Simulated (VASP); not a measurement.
Set up this calculation in VASP 6.6.1, as the native input.

```
Task                   : electric field gradients
Functional             : PBE
Potentials or basis    : VASP PAW PBE potentials, release 64 (Pt)
Cutoff                 : 400 eV
k mesh                 : 18 × 18 × 18
Occupations            : fermi-dirac, width 0.03 eV
Spin                   : no spin polarisation
Dipole correction      : no
Further INCAR settings : ALGO = Normal; EDIFF = 1e-08; NBANDS = 11
```

The structure of Pt lies in POSCAR:

```
Pt
1.0
   -0.0195790000      1.9481105000      1.9481105000
    1.9481105000     -0.0195790000      1.9481105000
    1.9481105000      1.9481105000     -0.0195790000
Pt
1
Direct
    0.0000000000      0.0000000000      0.0000000000
```

This cell differs from its parent crystal: equal xy, yz and zx shear strains of -1 %.

These files were run (other wordings do the same):

INCAR

```
SYSTEM = Pt
ALGO = Normal
EDIFF = 1E-8
ENCUT = 400
GGA = PE
GGA_COMPAT = .False.
ISIF = 2
ISMEAR = -1
LASPH = .True.
LCHARG = .False.
LEFG = .True.
LREAL = .False.
LWAVE = .False.
NBANDS = 11
NELM = 120
PREC = Accurate
SIGMA = 0.03
```

KPOINTS

```
k-points
0
Gamma
  18 18 18
  0 0 0
```

Potentials or basis: VASP PAW PBE potentials, release 64 (Pt).

Command:

```sh
$ cat potpaw_PBE.64/Pt/POTCAR > POTCAR
$ mpirun -np 1 vasp_std > vasp.out
```

Results of the run:

```
Pressure                                : 11.0 GPa
Band gap on the k mesh                  : zero (bands 5 and 6 overlap by 2.32 eV)
Largest electric field gradient by atom : Pt -2.5 V/Å²
```

Caveat: the cell differs from its parent crystal (equal xy, yz and zx shear strains of -1 %); the cell stands under pressure; without QUAD_EFG the Cq values of the log hold for a quadrupole moment of 1 mb, not for the nuclei; spin-orbit coupling is left out, which moves the levels of the heavy elements.

It took 45 s on 1 thread of AMD EPYC 7R43 64-Core Processor (Zen 3), with other jobs on the host, peak memory 0.14 GiB.
